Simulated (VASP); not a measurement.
# SiO2: single point with PBE

The system is SiO2.

```
Si O
1.0
    -2.36517    2.36517    4.16622
     2.36517   -2.36517    4.16622
     2.36517    2.36517   -4.16622
Si O
2 4
Direct
  0.00000 0.00000 0.00000
  0.75000 0.25000 0.50000
  0.96701 0.62500 0.84201
  0.37500 0.21701 0.34201
  0.78299 0.12500 0.15799
  0.87500 0.03299 0.65799
```

This cell differs from its parent crystal: ratio of the length along z to the lengths across it x 1.2, volume and fractional coordinates fixed.

```
Program                : VASP 6.6.1
Task                   : single point
Functional             : PBE
Potentials or basis    : VASP PAW PBE potentials, release 64 (Si, O)
Cutoff                 : 520 eV
k mesh                 : 8 × 8 × 8
Occupations            : gaussian, width 0.05 eV
Spin                   : no spin polarisation
Dipole correction      : no
Further INCAR settings : ALGO = Normal; EDIFF = 1e-06; NBANDS = 25
```

```json
{"Pressure": "-2.2 GPa", "Largest force": "0.162 eV/Å", "Band gap on the k mesh": "5.16 eV"}
```

Forces in eV/Å, atoms in the order of the input:
```
Si   0.000  0.000  0.000
Si   0.000  0.000  0.000
O    0.000  0.162  0.000
O    0.162  0.000  0.000
O    0.000 -0.162  0.000
O   -0.162  0.000  0.000
```

Stress tensor (GPa, compression positive):
```
  2.40   0.00   0.00
  0.00   2.40   0.00
  0.00   0.00 -11.32
```

Levels at points of the mesh, in eV from the valence-band top:
```tsv
k point	band 13	band 14	band 15	band 16	band 17	band 18	band 19	band 20
(0.00, 0.00, 0.00)	-1.82	-1.00	0.00	0.00	5.16	8.31	9.33	9.33
(0.50, 0.00, 0.00)	-1.57	-0.94	-0.78	-0.09	7.24	8.27	9.31	9.49
(0.50, 0.50, 0.00)	-1.11	-1.11	-0.62	-0.62	8.33	8.33	9.27	9.27
(0.50, 0.50, 0.50)	-1.59	-1.59	-0.13	-0.13	8.06	8.06	9.77	9.77
```

Wall time 110 s on 1 thread of Intel(R) Xeon(R) Platinum 8488C (Sapphire Rapids), with other jobs on the host, peak memory 0.29 GiB.

Caveat: the stress differs along the axes, from -11 to 2 GPa. A k mesh can miss the band edges.
